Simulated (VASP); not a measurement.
# P in VASP: a series of runs

The runs below take P through relaxation of cell and atoms, with PBE.

Program: VASP 6.6.1. These are calculated values, not measurements. Logs are shortened: lines on timing, memory, paths and dates and some standing lists are left out, and cuts for length are marked.

### Step 1. The cell of the first run

The typed cell holds 8 atoms: a = 2.432 Å, b = 5.730 Å, c = 11.442 Å, α = 88.85°, β = 90.75°, γ = 91.21°.

### Step 2. Relaxation of cell and atoms, PBE

INCAR

```
PREC     = Accurate       # precision mode
ENCUT    = 600            # plane-wave cutoff, eV
EDIFF    = 1E-6           # SCF threshold, eV
ISMEAR   = 0              # smearing method
SIGMA    = 0.2            # smearing width, eV
LREAL    = False          # projectors in reciprocal space
LASPH    = True           # aspherical terms in the spheres
NELM     = 80             # most SCF steps
ALGO     = Normal         # electronic algorithm
ISIF     = 3              # what is computed and relaxed
LWAVE    = False          # write WAVECAR
LCHARG   = False          # write CHGCAR
GGA      = PE             # functional
IBRION   = 2              # ionic algorithm
NSW      = 80             # ionic steps
EDIFFG   = -0.025         # ionic threshold
```

KPOINTS

```
regular mesh
0
Gamma
  8 4 2
```

POSCAR

```
P
1.0
   -0.0253470925     -0.0156513456      2.4319886319
    5.7298714600      0.0574965222     -0.0606473537
    0.1149930445     11.4411567596     -0.0748971654
P
8
Direct
    0.0062081053      0.6994743917      0.5013471658
    0.0210181765      0.7035001899      0.0052339447
   -0.0191208446      0.2862611614      0.4999613499
    0.0090601427      0.3026419829      0.0029945721
   -0.0089478958      0.0108674850      0.3508721905
    0.0133694161     -0.0001297385      0.8487921137
   -0.0538171228     -0.0004100087      0.1485791474
    0.0322300225     -0.0022054636      0.6422195159
```

Potentials or basis: VASP PAW PBE potentials, release 64 (P).

The run is started by

```
$ cat potpaw_PBE.64/P/POTCAR > POTCAR
$ mpirun -np 1 vasp_std > vasp.out
```

OUTCAR:

```text
PREC = Accurate
   ENCUT = 600
   EDIFF = 1E-6
   ISMEAR = 0
   LREAL = False
   LASPH = True
   NELM = 80
   ISIF = 3
   GGA = PE
   IBRION = 2
   NSW = 80
   EDIFFG = -0.025

 ion  position               nearest neighbor table
   1  0.006  0.699  0.501-   3 2.37   8 2.37   5 2.46
   2  0.021  0.704  0.005-   4 2.30   7 2.39   6 2.44
   3  0.981  0.286  0.500-   8 2.30   5 2.35   1 2.37
   4  0.009  0.303  0.003-   2 2.30   7 2.39   6 2.50
   5  0.991  0.011  0.351-   7 2.32   3 2.35   1 2.46
   6  0.013  1.000  0.849-   8 2.36   2 2.44   4 2.50
   7  0.946  1.000  0.149-   5 2.32   4 2.39   2 2.39
   8  0.032  0.998  0.642-   3 2.30   6 2.36   1 2.37

  LATTYP: Found a triclinic cell.
 ALAT       =     7.4381260317
 B/A-ratio  =     0.3269870753
 C/A-ratio  =     1.7064916308
 COS(alpha) =     0.0022837723
 COS(beta)  =     0.3353160718
 COS(gamma) =     0.6377432909

  Lattice vectors:

 A1 = (   5.6791772750,   0.0261938310,   4.8033299101)
 A2 = (  -0.0253470925,  -0.0156513456,   2.4319886319)
 A3 = (   5.6148784155, -11.3836602374,   0.0142498117)

Analysis of symmetry for initial positions (statically):
=====================================================================
 Subroutine PRICEL returns:
 Original cell was already a primitive cell.

 Routine SETGRP: Setting up the symmetry group for a
 triclinic supercell.

 Subroutine GETGRP returns: Found  1 space group operations
 (whereof  1 operations were pure point group operations)
 out of a pool of  2 trial point group operations.

The static configuration has the point symmetry C_1 .

Analysis of symmetry for dynamics (positions and initial velocities):
=====================================================================
 Subroutine PRICEL returns:
 Original cell was already a primitive cell.

 Routine SETGRP: Setting up the symmetry group for a
 triclinic supercell.

 Subroutine GETGRP returns: Found  1 space group operations
 (whereof  1 operations were pure point group operations)
 out of a pool of  2 trial point group operations.

The dynamic configuration has the point symmetry C_1 .

 Subroutine INISYM returns: Found  1 space group operations
 (whereof  1 operations are pure point group operations),
 and found     1 'primitive' translations

----------------------------------------------------------------------------------------

                                     Primitive cell

  volume of cell :     159.3922

  direct lattice vectors                    reciprocal lattice vectors
    -0.025347093 -0.015651346  2.431988632     0.004326245  0.002648669  0.411248268
     5.729871460  0.057496522 -0.060647354     0.174560609 -0.001742641  0.001808121
     0.114993045 11.441156760 -0.074897165    -0.000871321  0.087416130  0.000553495

  length of vectors
     2.432171077  5.730480861 11.441979767     0.411279552  0.174578671  0.087422225

  position of ions in fractional coordinates (direct lattice)
     0.006208105  0.699474392  0.501347166
     0.021018177  0.703500190  0.005233945
     0.980879155  0.286261161  0.499961350
     0.009060143  0.302641983  0.002994572
     0.991052104  0.010867485  0.350872190
     0.013369416  0.999870261  0.848792114
     0.946182877  0.999589991  0.148579147
     0.032230023  0.997794536  0.642219516

  ion indices of the primitive-cell ions
   primitive index   ion index
                 1           1
                 2           2
                 3           3
                 4           4
                 5           5
                 6           6
                 7           7
                 8           8

----------------------------------------------------------------------------------------

 KPOINTS: regular mesh

Automatic generation of k-mesh.
 Grid dimensions read from file:
 generate k-points for:    8    4    2

 Generating k-lattice:

  Cartesian coordinates                     Fractional coordinates (reciprocal lattice)
     0.000540781  0.000331084  0.051406034     0.125000000 -0.000000000 -0.000000000
     0.043640152 -0.000435660  0.000452030     0.000000000  0.250000000  0.000000000
    -0.000435660  0.043708065  0.000276748     0.000000000 -0.000000000  0.500000000

  Length of vectors
     0.051409944  0.043644668  0.043711112

  Shift w.r.t. Gamma in fractional coordinates (k-lattice)
     0.000000000  0.000000000  0.000000000

 Subroutine IBZKPT returns following result:
 ===========================================

 Found     36 irreducible k-points:

 Following reciprocal coordinates:
            Coordinates               Weight
  0.000000  0.000000  0.000000      1.000000
  0.125000  0.000000 -0.000000      2.000000
  0.250000  0.000000 -0.000000      2.000000
  0.375000  0.000000 -0.000000      2.000000
  0.500000  0.000000 -0.000000      1.000000
  0.000000  0.250000  0.000000      2.000000
[... 16 lines left out ...]
  0.500000  0.000000  0.500000      1.000000
 -0.000000  0.250000  0.500000      2.000000
 [... further k-points ...]
   k-points           NKPTS =     36   k-points in BZ     NKDIM =     36   number of bands    NBANDS=     25
   number of dos      NEDOS =    301   number of ions     NIONS =      8
   total plane-waves  NPLWV =  92160
   dimension x,y,z NGX =    20 NGY =   48 NGZ =   96
   dimension x,y,z NGXF=    40 NGYF=   96 NGZF=  192
   ions per type =               8
   NGX,Y,Z   is equivalent  to a cutoff of  13.67, 13.93, 13.95 a.u.
   NGXF,Y,Z  is equivalent  to a cutoff of  27.34, 27.85, 27.90 a.u.
 SYSTEM =  unknown system
   PREC   = accura    normal or accurate (medium, high low for compatibility)
   ISTART =      0    job   : 0-new  1-cont  2-samecut
   ICHARG =      2    charge: 1-file 2-atom 10-const
   ISPIN  =      1    spin polarized calculation?
   LNONCOLLINEAR =      F non collinear calculations
   LSORBIT =      F    spin-orbit coupling
   LASPH  =      T    aspherical Exc in radial PAW
   ENCUT  =  600.0 eV  44.10 Ry    6.64 a.u.   4.86 11.45 22.85*2*pi/ulx,y,z
   NELM   =     80;   NELMIN=  2; NELMDL= -5     # of ELM steps
   EDIFF  = 0.1E-05   stopping-criterion for ELM
   LREAL  =      F    real-space projection
   EDIFFG = -.3E-01   stopping-criterion for IOM
   NSW    =     80    number of steps for IOM
   IBRION =      2    ionic relax: 0-MD 1-quasi-New 2-CG
   NFREE  =      1    steps in history (QN), initial steepest desc. (CG)
   ISIF   =      3    stress and relaxation
   ISYM   =      2    0-nonsym 1-usesym 2-fastsym
   POTIM  = 0.5000    time-step for ionic-motion
   TEBEG  =    0.0;   TEEND  =   0.0 temperature during run
   PSTRESS=    0.0 pullay stress
   NELECT =      40.0000    total number of electrons
   NUPDOWN=      -1.0000    fix difference up-down
   EMIN   =  10.00;   EMAX   =-10.00  energy-range for DOS
   EFERMI =   0.00;   METHOD = LEGACY
   ISMEAR =     0;   SIGMA  =   0.20  broadening in eV -4-tet -1-fermi 0-gaus
   EFERMI_NEDOS =   21; number of points for ismear=-14 and -15
   IALGO  =     38    algorithm
   IMIX   =      4    mixing-type and parameters
     AMIX     =   0.40;   BMIX     =  1.00
     AMIX_MAG =   1.60;   BMIX_MAG =  1.00
  volume/ion in A,a.u.               =      19.92       134.45
  Fermi-wavevector in a.u.,A,eV,Ry     =   1.032617  1.951363 14.507858  1.066297
  Thomas-Fermi vector in A             =   2.166823
   LORBIT       =      0    0 simple, 1 ext, 2 COOP (PROOUT), +10 PAW based schemes
   GGA     = PE    functional components
   LHFCALC =     F    Hartree Fock is set to
   AEXX    =    0.0000 exact exchange contribution
   IVDW    =     0    specifies the selected vdW correction
   LEPSILON=     F    determine dielectric tensor
   LRPA    =     F    only Hartree local field effects (RPA)
 conjugate gradient relaxation of ions
 non-spin polarized calculation
 Gauss-broadening in eV      SIGMA  =   0.20
  energy-cutoff  :      600.00
  volume of cell :      159.39
 maximum number of plane-waves:      5350
   NGX =  9   NGY = 23   NGZ = 45

--------------------------------------- Ionic step        1  -------------------------------------------

 number of electron      39.9999998 magnetization

 Free energy of the ion-electron system (eV)
  ---------------------------------------------------
  ext. energy  EPLUGINS =         0.00000000
  ---------------------------------------------------
  free energy    TOTEN  =       -40.87301102 eV

  energy without entropy =      -40.80265245  energy(sigma->0) =      -40.83783174

------------------------ aborting loop because EDIFF is reached ----------------------------------------

  FORCE on cell =-STRESS in cart. coord.  units (eV):
  Direction    XX          YY          ZZ          XY          YZ          ZX
  --------------------------------------------------------------------------------------
  -------------------------------------------------------------------------------------
  Total        0.6389250      0.5806784     -2.8474900      0.1618182      0.6277550      1.0822201
  in kB        6.4223436      5.8368602    -28.6223874      1.6265639      6.3100648     10.8782555
  external PRESSURE =      -5.4543945 kB  Pullay stress =       0.0000000 kB
[... 107 lines left out ...]
  FREE ENERGIE OF THE ION-ELECTRON SYSTEM (eV)
  ---------------------------------------------------
  free  energy   TOTEN  =       -40.9595046648 eV

  energy  without entropy=      -40.8842979234  energy(sigma->0) =      -40.92190129

[... ionic steps 4 to 22 ...]

--------------------------------------- Ionic step       23  -------------------------------------------

 number of electron      39.9999999 magnetization

------------------------ aborting loop because EDIFF is reached ----------------------------------------

  FORCE on cell =-STRESS in cart. coord.  units (eV):
  Direction    XX          YY          ZZ          XY          YZ          ZX
  --------------------------------------------------------------------------------------
  -------------------------------------------------------------------------------------
  Total        0.0501781     -0.0899213     -0.1577819      0.0407740      0.0147804     -0.0027973
  in kB        0.5124475     -0.9183273     -1.6113581      0.4164075      0.1509461     -0.0285676
  external PRESSURE =      -0.6724126 kB  Pullay stress =       0.0000000 kB
[... 69 lines left out ...]
  energy  without entropy=      -40.9884193485  energy(sigma->0) =      -41.01740870

--------------------------------------- Ionic step       25  -------------------------------------------

 number of electron      39.9999998 magnetization

 Free energy of the ion-electron system (eV)
  ---------------------------------------------------
  ext. energy  EPLUGINS =         0.00000000
  ---------------------------------------------------
  free energy    TOTEN  =       -41.04677831 eV

  energy without entropy =      -40.98749938  energy(sigma->0) =      -41.01713884

 E-fermi :   6.2883     XC(G=0):  -9.3891

 val. band max:        6.2829833072   @ k =   0.3750   0.5000   0.5000
 cond. band min:       6.2899533831   @ k =  -0.2500   0.2500   0.5000
 fundamental gap:      0.0069700758
 Fermi energy:         6.2883408441

 k-point     1 :       0.0000    0.0000    0.0000
  band No.  band energies     occupation
      1      -9.7315      2.00000
      2      -9.2352      2.00000
      3      -8.2102      2.00000
      4      -6.8573      2.00000
      5      -5.9031      2.00000
      6      -5.5666      2.00000
[... 661 lines left out ...]
     24      10.5085      0.00000
     25      10.9423      0.00000

 [... further k-points ...]
[... 5 lines left out ...]
  --------------------------------------------------------------------------------------
  -------------------------------------------------------------------------------------
  Total        0.0704647      0.0833023      0.1296275      0.0317738     -0.0483058     -0.0060300
  in kB        0.7219915      0.8535277      1.3281819      0.3255586     -0.4949484     -0.0617845
  external PRESSURE =       0.9679003 kB  Pullay stress =       0.0000000 kB
[... 23 lines left out ...]
  FREE ENERGIE OF THE ION-ELECTRON SYSTEM (eV)
  ---------------------------------------------------
  free  energy   TOTEN  =       -41.0467783063 eV

  energy  without entropy=      -40.9874993795  energy(sigma->0) =      -41.01713884

 reached required accuracy - stopping structural energy minimisation
```

It took 26 min on 1 thread of Intel Xeon Platinum 8488C (Sapphire Rapids), shared host; peak memory 0.35 GiB.

What came out:

| Quantity | Value |
| --- | --- |
| Free energy | -41.0468 eV |
| Relaxed volume | 19.55 Å³/atom |
| Relaxed cell | a = 2.399 Å, b = 5.729 Å, c = 11.461 Å, α = 83.12°, β = 89.95°, γ = 89.99° |
| Space group after relaxing (to 0.1 Å) | Cmmm (No. 65) |
| Energy gained by relaxing | 21.7 meV/atom |
| Ionic steps | 25 |
| Pressure after relaxing | 0.1 GPa |
| Largest force after relaxing | 0.021 eV/Å |
| Band gap on the k mesh | zero (bands 20 and 21 overlap by 4.21 eV) |

Forces in eV/Å, atoms in the order of the input:
```
P   -0.013  0.003 -0.007
P    0.012 -0.002  0.002
P    0.010 -0.008  0.002
P   -0.007  0.011  0.003
P    0.020  0.005  0.001
P   -0.017  0.012 -0.002
P    0.009 -0.011 -0.006
P   -0.015 -0.010  0.006
```

The path:
```
step  energy change (eV)  largest force (eV/Å)  pressure (GPa)  volume (Å³)
   1              0.0000                0.6382           -0.55       159.39
   2             -0.0830                0.4375           -0.03       157.80
   3             -0.0865                0.4069            0.14       157.36
   4             -0.1315                0.2485            0.11       157.04
   5             -0.1409                0.1514            0.13       156.80
   6             -0.1506                0.0909           -0.01       157.18
   7             -0.1541                0.0886           -0.15       157.56
   8             -0.1565                0.0580            0.05       157.04
   9             -0.1575                0.0511            0.27       156.46
  10             -0.1592                0.0389            0.17       156.73
  11             -0.1608                0.0680           -0.09       157.42
  12             -0.1608                0.0596           -0.06       157.31
  13             -0.1621                0.0573           -0.04       157.28
  14             -0.1638                0.0775           -0.01       157.20
  15             -0.1640                0.0889            0.01       157.16
  16             -0.1653                0.0779            0.01       157.15
  17             -0.1675                0.0868           -0.01       157.12
  18             -0.1675                0.1481           -0.04       157.03
  19             -0.1682                0.1182           -0.02       157.08
  20             -0.1697                0.0949           -0.01       157.04
  21             -0.1709                0.0621            0.00       156.96
  22             -0.1722                0.0493           -0.03       156.93
  23             -0.1728                0.0699           -0.07       156.88
  24             -0.1734                0.0471            0.00       156.68
  25             -0.1738                0.0208            0.10       156.37
```

Final structure:
```
P
1.0
    -0.00019    0.00080    2.39872
     5.71866    0.34380    0.00137
     0.68730   11.44059    0.00655
P
8
Direct
  0.00050 0.69588 0.50505
  0.99983 0.69824 0.00575
  0.99976 0.30145 0.49534
  0.99990 0.30429 0.99374
  0.00011 0.00792 0.34851
  0.00005 0.01307 0.84852
  0.00059 0.98949 0.15138
  0.99926 0.98968 0.65171
```

[end of part 1 of 2]
